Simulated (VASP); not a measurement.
# RbSr3 (Pm-3m) in VASP: single point with LDA

Aim: the single point of RbSr3 with LDA.

Program: VASP 6.6.1. These are calculated values, not measurements. Logs are shortened: lines on timing, memory, paths and dates and some standing lists are left out, and cuts for length are marked.

### Step 1. The cell of the first run

Symmetry: Pm-3m, No. 221, cubic system. Conventional cell: a = 6.247 Å, b = 6.247 Å, c = 6.247 Å, α = 90.00°, β = 90.00°, γ = 90.00°. Rb (site symmetry m-3m) has 12 Sr at 4.42 Å within 5.8 Å. Within 5.8 Å of Sr (site symmetry 4/mmm) lie 4 Rb at 4.42 Å and 8 Sr at 4.42 Å.

### Step 2. Single point, LDA

Contents of INCAR:

```
PREC = Accurate
ENCUT = 500
EDIFF = 1E-6
ISMEAR = 0
SIGMA = 0.15
LREAL = False
LASPH = True
NELM = 120
ALGO = Normal
ISIF = 2
LWAVE = False
LCHARG = False
NBANDS = 28
GGA_COMPAT = False
```

Contents of KPOINTS:

```
regular mesh
0
Gamma
  4 4 4
```

Contents of POSCAR:

```
RbSr3
1.0
    6.2473850000      0.0000000000      0.0000000000
    0.0000000000      6.2473850000      0.0000000000
    0.0000000000      0.0000000000      6.2473850000
Rb Sr
1 3
Direct
    0.0000000000      0.0000000000      0.0000000000
    0.0000000000      0.5000000000      0.5000000000
    0.5000000000      0.0000000000      0.5000000000
    0.5000000000      0.5000000000      0.0000000000
```

Potentials or basis: VASP PAW LDA potentials, release 64 (Rb_sv, Sr_sv).

Launch:

```sh
> cat potpaw_LDA.64/Rb_sv/POTCAR potpaw_LDA.64/Sr_sv/POTCAR > POTCAR
> mpirun -np 1 vasp_std > vasp.out
```

OUTCAR:

```text
PREC = Accurate
   ENCUT = 500
   EDIFF = 1E-6
   ISMEAR = 0
   LREAL = False
   LASPH = True
   NELM = 120
   ISIF = 2

 ion  position               nearest neighbor table
   1  0.000  0.000  0.000-   2 4.42   3 4.42   4 4.42   2 4.42   3 4.42   2 4.42   4 4.42   2 4.42
                             3 4.42   4 4.42   3 4.42   4 4.42
   2  0.000  0.500  0.500-   1 4.42   3 4.42   4 4.42   1 4.42   4 4.42   1 4.42   3 4.42   1 4.42
                             3 4.42   4 4.42   4 4.42   3 4.42
   3  0.500  0.000  0.500-   1 4.42   2 4.42   4 4.42   1 4.42   4 4.42   2 4.42   4 4.42   4 4.42
                             1 4.42   2 4.42   1 4.42   2 4.42
   4  0.500  0.500  0.000-   1 4.42   2 4.42   3 4.42   2 4.42   3 4.42   1 4.42   3 4.42   3 4.42
                             1 4.42   2 4.42   2 4.42   1 4.42

  LATTYP: Found a simple cubic cell.
 ALAT       =     6.2473850000

  Lattice vectors:

 A1 = (   6.2473850000,   0.0000000000,   0.0000000000)
 A2 = (   0.0000000000,   6.2473850000,   0.0000000000)
 A3 = (   0.0000000000,   0.0000000000,   6.2473850000)

Analysis of symmetry for initial positions (statically):
=====================================================================
 Subroutine PRICEL returns:
 Original cell was already a primitive cell.

 Routine SETGRP: Setting up the symmetry group for a
 simple cubic supercell.

 Subroutine GETGRP returns: Found 48 space group operations
 (whereof 48 operations were pure point group operations)
 out of a pool of 48 trial point group operations.

The static configuration has the point symmetry O_h .

Analysis of symmetry for dynamics (positions and initial velocities):
=====================================================================
 Subroutine PRICEL returns:
 Original cell was already a primitive cell.

 Routine SETGRP: Setting up the symmetry group for a
 simple cubic supercell.

 Subroutine GETGRP returns: Found 48 space group operations
 (whereof 48 operations were pure point group operations)
 out of a pool of 48 trial point group operations.

The dynamic configuration has the point symmetry O_h .

 Subroutine INISYM returns: Found 48 space group operations
 (whereof 48 operations are pure point group operations),
 and found     1 'primitive' translations

----------------------------------------------------------------------------------------

                                     Primitive cell

  volume of cell :     243.8343

  direct lattice vectors                    reciprocal lattice vectors
     6.247385000  0.000000000  0.000000000     0.160066972  0.000000000  0.000000000
     0.000000000  6.247385000  0.000000000     0.000000000  0.160066972  0.000000000
     0.000000000  0.000000000  6.247385000     0.000000000  0.000000000  0.160066972

  length of vectors
     6.247385000  6.247385000  6.247385000     0.160066972  0.160066972  0.160066972

  position of ions in fractional coordinates (direct lattice)
     0.000000000  0.000000000  0.000000000
     0.000000000  0.500000000  0.500000000
     0.500000000  0.000000000  0.500000000
     0.500000000  0.500000000  0.000000000

  ion indices of the primitive-cell ions
   primitive index   ion index
                 1           1
                 2           2
                 3           3
                 4           4

----------------------------------------------------------------------------------------

 KPOINTS: regular mesh

Automatic generation of k-mesh.
 Grid dimensions read from file:
 generate k-points for:    4    4    4

 Generating k-lattice:

  Cartesian coordinates                     Fractional coordinates (reciprocal lattice)
     0.040016743  0.000000000  0.000000000     0.250000000  0.000000000  0.000000000
     0.000000000  0.040016743  0.000000000     0.000000000  0.250000000  0.000000000
     0.000000000  0.000000000  0.040016743     0.000000000  0.000000000  0.250000000

  Length of vectors
     0.040016743  0.040016743  0.040016743

  Shift w.r.t. Gamma in fractional coordinates (k-lattice)
     0.000000000  0.000000000  0.000000000

 Subroutine IBZKPT returns following result:
 ===========================================

 Found     10 irreducible k-points:

 Following reciprocal coordinates:
            Coordinates               Weight
  0.000000  0.000000  0.000000      1.000000
  0.250000  0.000000  0.000000      6.000000
  0.500000  0.000000  0.000000      3.000000
  0.250000  0.250000  0.000000     12.000000
  0.500000  0.250000  0.000000     12.000000
  0.500000  0.500000  0.000000      3.000000
  0.250000  0.250000  0.250000      8.000000
  0.500000  0.250000  0.250000     12.000000
  0.500000  0.500000  0.250000      6.000000
  0.500000  0.500000  0.500000      1.000000
   k-points           NKPTS =     10   k-points in BZ     NKDIM =     10   number of bands    NBANDS=     28
   number of dos      NEDOS =    301   number of ions     NIONS =      4
   total plane-waves  NPLWV = 110592
   dimension x,y,z NGX =    48 NGY =   48 NGZ =   48
   dimension x,y,z NGXF=    96 NGYF=   96 NGZF=   96
   ions per type =               1   3
   NGX,Y,Z   is equivalent  to a cutoff of  12.77, 12.77, 12.77 a.u.
   NGXF,Y,Z  is equivalent  to a cutoff of  25.55, 25.55, 25.55 a.u.
 SYSTEM =  unknown system
   PREC   = accura    normal or accurate (medium, high low for compatibility)
   ISTART =      0    job   : 0-new  1-cont  2-samecut
   ICHARG =      2    charge: 1-file 2-atom 10-const
   ISPIN  =      1    spin polarized calculation?
   LNONCOLLINEAR =      F non collinear calculations
   LSORBIT =      F    spin-orbit coupling
   LASPH  =      T    aspherical Exc in radial PAW
   ENCUT  =  500.0 eV  36.75 Ry    6.06 a.u.  11.39 11.39 11.39*2*pi/ulx,y,z
   NELM   =    120;   NELMIN=  2; NELMDL= -5     # of ELM steps
   EDIFF  = 0.1E-05   stopping-criterion for ELM
   LREAL  =      F    real-space projection
   EDIFFG = 0.1E-04   stopping-criterion for IOM
   NSW    =      0    number of steps for IOM
   IBRION =     -1    ionic relax: 0-MD 1-quasi-New 2-CG
   NFREE  =      0    steps in history (QN), initial steepest desc. (CG)
   ISIF   =      2    stress and relaxation
   ISYM   =      2    0-nonsym 1-usesym 2-fastsym
   POTIM  = 0.5000    time-step for ionic-motion
   TEBEG  =    0.0;   TEEND  =   0.0 temperature during run
   PSTRESS=    0.0 pullay stress
   NELECT =      39.0000    total number of electrons
   NUPDOWN=      -1.0000    fix difference up-down
   EMIN   =  10.00;   EMAX   =-10.00  energy-range for DOS
   EFERMI =   0.00;   METHOD = LEGACY
   ISMEAR =     0;   SIGMA  =   0.15  broadening in eV -4-tet -1-fermi 0-gaus
   EFERMI_NEDOS =   21; number of points for ismear=-14 and -15
   IALGO  =     38    algorithm
   IMIX   =      4    mixing-type and parameters
     AMIX     =   0.40;   BMIX     =  1.00
     AMIX_MAG =   1.60;   BMIX_MAG =  1.00
  volume/ion in A,a.u.               =      60.96       411.37
  Fermi-wavevector in a.u.,A,eV,Ry     =   0.888651  1.679308 10.744539  0.789701
  Thomas-Fermi vector in A             =   2.010109
   LORBIT       =      0    0 simple, 1 ext, 2 COOP (PROOUT), +10 PAW based schemes
   GGA     = CA    functional components
   LHFCALC =     F    Hartree Fock is set to
   AEXX    =    0.0000 exact exchange contribution
   IVDW    =     0    specifies the selected vdW correction
   LEPSILON=     F    determine dielectric tensor
   LRPA    =     F    only Hartree local field effects (RPA)
 non-spin polarized calculation
 Gauss-broadening in eV      SIGMA  =   0.15
  energy-cutoff  :      500.00
  volume of cell :      243.83
 maximum number of plane-waves:      6217
 NGX is ok and might be reduce to    48

 number of electron      39.0000001 magnetization

 Free energy of the ion-electron system (eV)
  ---------------------------------------------------
  ext. energy  EPLUGINS =         0.00000000
  ---------------------------------------------------
  free energy    TOTEN  =        -6.15652961 eV

  energy without entropy =       -6.10335552  energy(sigma->0) =       -6.12994257

 E-fermi :   0.9368     XC(G=0):  -7.1372

 val. band max:        0.8898899151   @ k =   0.5000   0.2500   0.2500
 cond. band min:       0.9501298780   @ k =   0.5000   0.5000   0.5000
 fundamental gap:      0.0602399629
 Fermi energy:         0.9367744857

 k-point     1 :       0.0000    0.0000    0.0000
  band No.  band energies     occupation
      1     -35.8307      2.00000
      2     -35.8221      2.00000
      3     -35.8221      2.00000
      4     -26.9765      2.00000
      5     -17.9358      2.00000
      6     -17.9358      2.00000
[... 20 lines left out ...]
     27       3.3822      0.00000
     28       3.3822      0.00000

 k-point     2 :       0.2500    0.0000    0.0000
  band No.  band energies     occupation
      1     -35.8296      2.00000
      2     -35.8232      2.00000
      3     -35.8221      2.00000
      4     -26.9765      2.00000
      5     -17.9286      2.00000
      6     -17.9286      2.00000
[... 20 lines left out ...]
     27       3.0261      0.00000
     28       3.5047      0.00000

 k-point     3 :       0.5000    0.0000    0.0000
  band No.  band energies     occupation
      1     -35.8279      2.00000
      2     -35.8250      2.00000
      3     -35.8221      2.00000
      4     -26.9765      2.00000
      5     -17.9185      2.00000
      6     -17.9185      2.00000
[... 20 lines left out ...]
     27       2.7924      0.00000
     28       2.8760      0.00000

 k-point     4 :       0.2500    0.2500    0.0000
  band No.  band energies     occupation
      1     -35.8287      2.00000
      2     -35.8235      2.00000
      3     -35.8227      2.00000
      4     -26.9765      2.00000
      5     -17.9324      2.00000
      6     -17.9213      2.00000
[... 144 lines left out ...]
     27       2.8710      0.00000
     28       3.2097      0.00000

 k-point     9 :       0.5000    0.5000    0.2500
  band No.  band energies     occupation
      1     -35.8250      2.00000
      2     -35.8250      2.00000
      3     -35.8250      2.00000
      4     -26.9764      2.00000
      5     -17.9401      2.00000
      6     -17.9286      2.00000
[... 20 lines left out ...]
     27       2.9009      0.00000
     28       3.0461      0.00000

 k-point    10 :       0.5000    0.5000    0.5000
  band No.  band energies     occupation
      1     -35.8250      2.00000
      2     -35.8250      2.00000
      3     -35.8250      2.00000
      4     -26.9763      2.00000
      5     -17.9419      2.00000
      6     -17.9403      2.00000
[... 20 lines left out ...]
     27       2.8430      0.00000
     28       3.2149      0.00000

------------------------ aborting loop because EDIFF is reached ----------------------------------------

  FORCE on cell =-STRESS in cart. coord.  units (eV):
  Direction    XX          YY          ZZ          XY          YZ          ZX
  --------------------------------------------------------------------------------------
  -------------------------------------------------------------------------------------
  Total       -1.5461234     -1.5461234     -1.5461234     -0.0000000     -0.0000000      0.0000000
  in kB      -10.1592096    -10.1592096    -10.1592096     -0.0000000     -0.0000000      0.0000000
  external PRESSURE =     -10.1592096 kB  Pullay stress =       0.0000000 kB

 VOLUME and BASIS-vectors are now :
 -----------------------------------------------------------------------------
  energy-cutoff  :      500.00
  volume of cell :      243.83
      direct lattice vectors                 reciprocal lattice vectors
     6.247385000  0.000000000  0.000000000     0.160066972  0.000000000  0.000000000
     0.000000000  6.247385000  0.000000000     0.000000000  0.160066972  0.000000000
     0.000000000  0.000000000  6.247385000     0.000000000  0.000000000  0.160066972

 POSITION                                       TOTAL-FORCE (eV/Angst)
 -----------------------------------------------------------------------------------
      0.00000      0.00000      0.00000         0.000000      0.000000      0.000000
      0.00000      3.12369      3.12369         0.000000      0.000000      0.000000
      3.12369      0.00000      3.12369         0.000000      0.000000      0.000000
      3.12369      3.12369      0.00000         0.000000      0.000000      0.000000
 -----------------------------------------------------------------------------------
    total drift:                                0.000000     -0.000000     -0.000000

  FREE ENERGIE OF THE ION-ELECTRON SYSTEM (eV)
  ---------------------------------------------------
  free  energy   TOTEN  =        -6.1565296094 eV

  energy  without entropy=       -6.1033555220  energy(sigma->0) =       -6.12994257
```

Wall time 76 s (1 thread of Intel Xeon (Emerald Rapids), shared host); peak memory 0.28 GiB.

What came out:

```yaml
Free_energy: -6.1565 eV
Pressure: -1.0 GPa
Band_gap_on_the_k_mesh: zero (an odd number of electrons rules out a gap without spin polarisation)
```

Levels at points of the mesh, in eV from the Fermi level:
```
           k point  band 18  band 19  band 20  band 21  band 22  band 23
(0.00, 0.00, 0.00)    -0.35    -0.35    -0.32     0.57     0.57     0.57
(0.50, 0.00, 0.00)    -1.91     0.25     0.46     0.82     0.82     0.84
(0.50, 0.50, 0.00)    -1.16    -1.16    -0.66     0.74     1.12     1.12
(0.50, 0.50, 0.50)    -1.02    -1.02    -0.36     0.01     0.45     0.45
```

The gap in the log of VASP goes by the Fermi energy; the results here count the filled bands.